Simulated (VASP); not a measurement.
Set up this calculation in VASP 6.6.1, as the native input.

| Property | Result |
| --- | --- |
| Task | single point |
| Functional | PBE |
| Dispersion | D4 |
| Potentials or basis | VASP PAW PBE potentials, release 64 (S, Pt) |
| Cutoff | 400 eV |
| k mesh | 12 × 12 × 1 |
| Occupations | gaussian, width 0.03 eV |
| Spin | no spin polarisation |
| Dipole correction | yes |
| Further INCAR settings | ALGO = Normal; EDIFF = 1e-06; NBANDS = 18; NELMDL = -8 |

The structure of PtS2 lies in POSCAR:

```
PtS2
1.0
    3.5391601587      0.0000000000      0.0000000000
   -1.7695800794      3.0650026055      0.0000000000
    0.0000000000      0.0000000000     28.7200000024
S Pt
2 1
Direct
    0.3333333333      0.6666666667      0.2433358440
    0.6666666667      0.3333333333      0.3297839331
    0.0000000000      0.0000000000      0.2865598886
```

These files were run (other wordings do the same):

INCAR

```
SYSTEM = PtS2
  PREC = Accurate
  ENCUT = 400
  EDIFF = 1E-6
  ISMEAR = 0
  SIGMA = 0.03
  LREAL = .FALSE.
  LASPH = .TRUE.
  NELM = 120
  ALGO = Normal
  ISIF = 2
  LWAVE = .FALSE.
  LCHARG = .FALSE.
  LDIPOL = .TRUE.
  IDIPOL = 3
  DIPOL = 0.5 0.5 0.287
  GGA = PE
  IVDW = 13
  NBANDS = 18
  GGA_COMPAT = .FALSE.
  NELMDL = -8
```

KPOINTS

```
regular mesh
0
G
  12 12 1
  0 0 0
```

Potentials or basis: VASP PAW PBE potentials, release 64 (S, Pt).

The run is started by

```console
$ cat potpaw_PBE.64/S/POTCAR potpaw_PBE.64/Pt/POTCAR > POTCAR
$ mpirun -np 1 vasp_std > vasp.out
```

It gave:

| Item | Value |
| --- | --- |
| Largest force | 0.047 eV/Å |
| Band gap on the k mesh | 1.83 eV (least direct gap 1.98 eV) |
| Dispersion energy per atom | -0.309 eV |

Caveat: spin-orbit coupling is left out, which moves the levels of the heavy elements.

Run time: 3.2 min on 1 thread of Intel(R) Xeon(R) Processor (Emerald Rapids), on a shared host, peak memory 0.34 GiB.
